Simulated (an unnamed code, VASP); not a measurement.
**SiO2 in VASP and in the unnamed code**

```
Si O
1.0
     2.61448    0.00000    0.00000
    -1.30724    2.26421    0.00000
     0.00000    0.00000   19.17318
Si O
1 2
Direct
  0.00000 0.00000 0.50000
  0.33333 0.66667 0.55667
  0.33333 0.66667 0.44333
```

Alike in both runs: task single point; functional PBE; dispersion D3(BJ); k mesh 45 × 45 × 1; occupations gaussian, width 0.05 eV; no spin polarisation.

```csv
,VASP,unnamed code
version,VASP 6.6.1,unnamed code
potentials or method,"VASP PAW PBE potentials, release 64 (Si, O), cutoff 520 eV","scalar-relativistic, plane waves, PAW"
valence electrons in the cell,16,16
```

```csv
,VASP,unnamed code,unnamed code less VASP
gap on the k mesh at the Fermi level (eV),3.37,3.42,+0.051
rms of the force components (eV/Å),0.019,0.003,-0.0162
```

Atom by atom the forces differ by 0.021 eV/Å (rms over components). The unnamed code's warnings: xc potential rough in thin density.

Run times:

|  | VASP | unnamed code |
| --- | --- | --- |
| wall time | not given | 50 s |
| run on | 1 core | 1 thread |
| processor | AMD EPYC 7R13 | Arm Neoverse V2 |
| launch command | `mpirun -np 1 vasp_std > vasp.out` | `dft run input.yaml --threads 1 --pin off --max-ram 2211MiB --backend cpu --events-out ev --progress --plain --runs-dir out` |

Each time is that of a single run on a host shared with other jobs, which can slow it. A time includes anything else that the run computed. The unnamed code was a development build. These times show the scale of the cost.
